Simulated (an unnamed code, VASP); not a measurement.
# Cu7NiO4: VASP beside the unnamed code

File INCAR:

```
PREC = Accurate
ENCUT = 600
EDIFF = 1E-6
ISMEAR = 0
SIGMA = 0.05
LREAL = F
LASPH = T
NELM = 200
ALGO = Normal
ISIF = 2
LWAVE = F
LCHARG = F
ISPIN = 2
MAGMOM = 0.56 0.01 0.02 0.08 0.02 0.08 0.02 0.08 0.01 0.03 0.01 0.03
LORBIT = 11
LMAXMIX = 4
GGA = PS
NBANDS = 72
GGA_COMPAT = F
```

The input KPOINTS:

```
regular mesh
0
Gamma
  4 4 4
```

File POSCAR:

```
Cu7NiO4
1.0
    0.0000000000      4.2696000000      4.2696000000
    4.2696000000      0.0000000000      4.2696000000
    4.2696000000      4.2696000000      0.0000000000
Ni Cu O
1 7 4
Direct
    0.1250000000      0.1250000000      0.1250000000
    0.6250000000      0.6250000000      0.6250000000
    0.1250000000      0.1250000000      0.6250000000
    0.6250000000      0.6250000000      0.1250000000
    0.6250000000      0.1250000000      0.1250000000
    0.1250000000      0.6250000000      0.6250000000
    0.1250000000      0.6250000000      0.1250000000
    0.6250000000      0.1250000000      0.6250000000
    0.9964415670      0.9964415670      0.9964415670
    0.4998075115      0.4998075115      0.4998075115
    0.2535584330      0.2535584330      0.2535584330
    0.7501924885      0.7501924885      0.7501924885
```

Input for the unnamed code:

```yaml
crystal:
  lattice:
    - [0.0, 4.2696, 4.2696]
    - [4.2696, 0.0, 4.2696]
    - [4.2696, 4.2696, 0.0]
  atoms:
    - { symbol: Ni, position: [0.125, 0.125, 0.125], spin: 0.5 }
    - { symbol: Cu, position: [0.625, 0.625, 0.625] }
    - { symbol: Cu, position: [0.125, 0.125, 0.625] }
    - { symbol: Cu, position: [0.625, 0.625, 0.125] }
    - { symbol: Cu, position: [0.625, 0.125, 0.125] }
    - { symbol: Cu, position: [0.125, 0.625, 0.625] }
    - { symbol: Cu, position: [0.125, 0.625, 0.125] }
    - { symbol: Cu, position: [0.625, 0.125, 0.625] }
    - { symbol: O, position: [0.996441567, 0.996441567, 0.996441567] }
    - { symbol: O, position: [0.4998075115, 0.4998075115, 0.4998075115] }
    - { symbol: O, position: [0.253558433, 0.253558433, 0.253558433] }
    - { symbol: O, position: [0.7501924885, 0.7501924885, 0.7501924885] }
basis:
  ecutwfc: 420
  ecutrho_ratio: 4
kpoints:
  mp_grid: { grid: [4, 4, 4] }
hamiltonian:
  xc: pbesol
scf:
  occupations: { method: gaussian, width: 0.05 }
  lower_state_search: "off"
  max_iter: 150
output:
  forces: true
  stress: true
  eigenvalues: true
  populations: true
  hubbard: { sites: [{ site: 0, l: d }] }
magnetization:
  spin_polarized: true
  initial_magnetization: 0.5
  spin_locking: { lock_magnetization: soft, n_iters: 12 }
```

Alike in both runs: task single point; functional PBEsol; k mesh 4 × 4 × 4; occupations gaussian, width 0.05 eV; collinear spin.

|  | VASP | unnamed code |
| --- | --- | --- |
| version | VASP 6.6.1 | unnamed code |
| potentials or method | VASP PAW PBE potentials, release 64 (Ni, Cu, O) | scalar-relativistic, plane waves, PAW |
| plane-wave cutoff (eV) | 600 | 420 |
| valence electrons in the cell | 111 | 175 |

|  | VASP | unnamed code | unnamed code less VASP |
| --- | --- | --- | --- |
| gap on the k mesh at the Fermi level (eV) | none | none | - |
| pressure (GPa) | -4.6 | -5.3 | -0.65 |
| traceless stress, the component that is largest in VASP (GPa) | -0.95 | -0.88 | +0.069 |
| rms of the force components (eV/Å) | 0.183 | 0.174 | -0.0091 |
| net moment per atom (μB) | 0.08 | 0.08 | 0.000 |
| size of the moment on the site where the two differ most (μB) | 0.62 | 0.56 | -0.060 |

VASP's potentials were made for PBE, not for PBEsol. Site moments also hang on the region over which each program counts them. Atom by atom the forces differ by 0.009 eV/Å (rms over components). A gap of «none» marks a metal or a gap that the smearing closes. VASP's potentials hold 111 valence electrons a cell and the unnamed code's 175, so a difference there can come from the potentials and not from the codes. The unnamed code's warnings: stress scf threshold loose.

Run times:

- unnamed code: 13 s of wall time on 4 threads of an Intel Xeon 6975P-C (Granite Rapids), started by `dft run input.yaml --threads 4 --pin off --max-ram 8192MiB --backend cpu --events-out ev --progress --plain --runs-dir out`.

Each time is that of a single run on a host shared with other jobs, which can slow it. A time includes anything else that the run computed. The unnamed code was a development build.
